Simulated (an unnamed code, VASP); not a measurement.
## Ag in VASP and in the unnamed code

```
CELL_PARAMETERS angstrom
0.00000 2.02682 2.02682
2.02682 0.00000 2.02682
2.02682 2.02682 0.00000
ATOMIC_POSITIONS crystal
Ag 0.00000 0.00000 0.00000
```

Alike in both runs: functional PBEsol; k mesh 34 × 34 × 34; occupations gaussian, width 0.1 eV; no spin polarisation.

The unnamed code relaxed the structure, and its values are those at the end. VASP's run is a single point on that final structure, the one shown.

|  | VASP | unnamed code |
| --- | --- | --- |
| version | VASP 6.6.1 | unnamed code |
| potentials or method | VASP PAW PBE potentials, release 64 (Ag) | scalar-relativistic, plane waves, PAW |
| plane-wave cutoff (eV) | 520 | 420 |
| valence electrons in the cell | 11 | 19 |

```tsv
	VASP	unnamed code	unnamed code less VASP
gap on the k mesh at the Fermi level (eV)	none	none	-
pressure (GPa)	-0.1	0.0	+0.14
```

VASP's potentials were made for PBE, not for PBEsol, and the unnamed code warns of the same on its side. A gap of «none» marks a metal or a gap that the smearing closes. VASP's potentials hold 11 valence electrons a cell and the unnamed code's 19, so a difference there can come from the potentials and not from the codes.

Cost of the runs:

- unnamed code: 6.5 s of wall time on 8 threads of an Intel Xeon 6975P-C (Granite Rapids), started by `dft run input.yaml --threads 8 --pin off --max-ram 16384MiB --backend cpu --events-out ev --progress --plain --runs-dir out`.

Each run was timed once on a host shared with other jobs, which can slow it. The unnamed code's time covers its whole relaxation, of 5 steps. The unnamed code was a development build. These times show the scale of the cost.
